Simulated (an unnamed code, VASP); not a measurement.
# Bi in VASP and in the unnamed code

The input INCAR:

```
SYSTEM = Bi
PREC = Accurate
ENCUT = 520
EDIFF = 1E-6
ISMEAR = 0
SIGMA = 0.15
LREAL = .FALSE.
LASPH = .TRUE.
NELM = 100
ALGO = Fast
ISIF = 2
LWAVE = .FALSE.
LCHARG = .FALSE.
GGA = PS
NBANDS = 22
```

The input KPOINTS:

```
regular mesh
0
G
  12 12 4
  0 0 0
```

Contents of POSCAR:

```
Bi
1.0
    4.5390002997      0.0000000000      0.0000000000
   -2.2695001499      3.9898529108      0.0000000000
    0.0000000000      0.0000000000     11.8290000000
Bi
2
Direct
    0.3333333333      0.6666666667      0.2500000000
    0.6666666667      0.3333333333      0.7500000000
```

Input for the unnamed code:

```yaml
crystal:
  lattice:
    - [4.5390002997, 0.0, 0.0]
    - [-2.2695001499, 3.9898529108, 0.0]
    - [0.0, 0.0, 11.829]
  atoms:
    - { symbol: Bi, position: [0.3333333333, 0.6666666667, 0.25] }
    - { symbol: Bi, position: [0.6666666667, 0.3333333333, 0.75] }
basis:
  ecutwfc: 420
kpoints:
  mp_grid: { grid: [12, 12, 4] }
hamiltonian:
  xc: pbesol
scf:
  occupations: { method: gaussian, width: 0.15 }
output:
  forces: true
  stress: true
  eigenvalues: true
```

Change from the starting cell: strain +0.0150 x Voigt [0, 1, 0, 0, 0, 0], atoms carried along.

Alike in both runs: task single point; functional PBEsol; k mesh 12 × 12 × 4; occupations gaussian, width 0.15 eV; no spin polarisation.

```csv
,VASP,unnamed code
version,VASP 6.6.1,unnamed code
potentials or method,"VASP PAW PBE potentials, release 64 (Bi_d)","scalar-relativistic, plane waves, PAW"
plane-wave cutoff (eV),520,420
valence electrons in the cell,30,30
```

|  | VASP | unnamed code | unnamed code less VASP |
| --- | --- | --- | --- |
| gap on the k mesh at the Fermi level (eV) | none | none | - |
| pressure (GPa) | -3.4 | -3.4 | +0.01 |
| traceless stress, the component that is largest in VASP (GPa) | 3.00 | 3.00 | 0.000 |

VASP's potentials were made for PBE, not for PBEsol. A gap of «none» marks a metal or a gap that the smearing closes. With one functional, cell and mesh, what is left measures potentials, basis and numerics.

Neither program's run includes spin-orbit coupling.

Cost of the runs:

- unnamed code: 46 s of wall time on 1 thread of an Arm Neoverse N1, started by `dft run input.yaml --threads 1 --pin off --max-ram 2560MiB --backend cpu --events-out ev --progress --plain --runs-dir out`.

Each run was timed once on a shared host, so it is rough. A time includes anything else that the run computed. The unnamed code was a development build.
